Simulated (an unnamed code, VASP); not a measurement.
# TiAl3: VASP beside the unnamed code

```
Ti Al
1.0
     3.94834    0.00000   -0.29613
     0.00000    3.94834    0.00000
    -0.29613    0.00000    3.94834
Ti Al
1 3
Cartesian
  0.0000 0.0000 0.0000
  1.9742 1.9742 -0.1481
  1.8261 0.0000 1.8261
  -0.1481 1.9742 1.9742
```

Change from the starting cell: strain -0.1500 x Voigt [0, 0, 0, 0, 1, 0], atoms carried along.

Alike in both runs: task single point; functional PBEsol; k mesh 12 × 12 × 12; occupations gaussian, width 0.15 eV; no spin polarisation.

|  | VASP | unnamed code |
| --- | --- | --- |
| version | VASP 6.6.1 | unnamed code |
| potentials or method | VASP PAW PBE potentials, release 64 (Ti_sv, Al) | scalar-relativistic, plane waves, PAW |
| plane-wave cutoff (eV) | 520 | 420 |
| valence electrons in the cell | 21 | 21 |

The unnamed code gave:

| Property | Result |
| --- | --- |
| gap on the k mesh at the Fermi level (eV) | none |
| pressure (GPa) | 3.5 |
| traceless stress, the component that is largest in VASP (GPa) | 12.99 |

**Question.** Which values does VASP return?

**Answer.** gap on the k mesh at the Fermi level (eV): none; pressure (GPa): 3.6; traceless stress, the component that is largest in VASP (GPa): 13.04.

VASP's potentials were made for PBE, not for PBEsol. A gap of «none» marks a metal or a gap that the smearing closes.

Run times:

- unnamed code: 7.3 s of wall time on 1 thread of an Intel Xeon 6975P-C (Granite Rapids), started by `dft run input.yaml --threads 1 --pin off --max-ram 2560MiB --backend cpu --events-out ev --progress --plain --runs-dir out`.

Each run was timed once on a host shared with other jobs, which can slow it. A run may also have computed things that aren't shown. The unnamed code was a development build. These times show the scale of the cost.
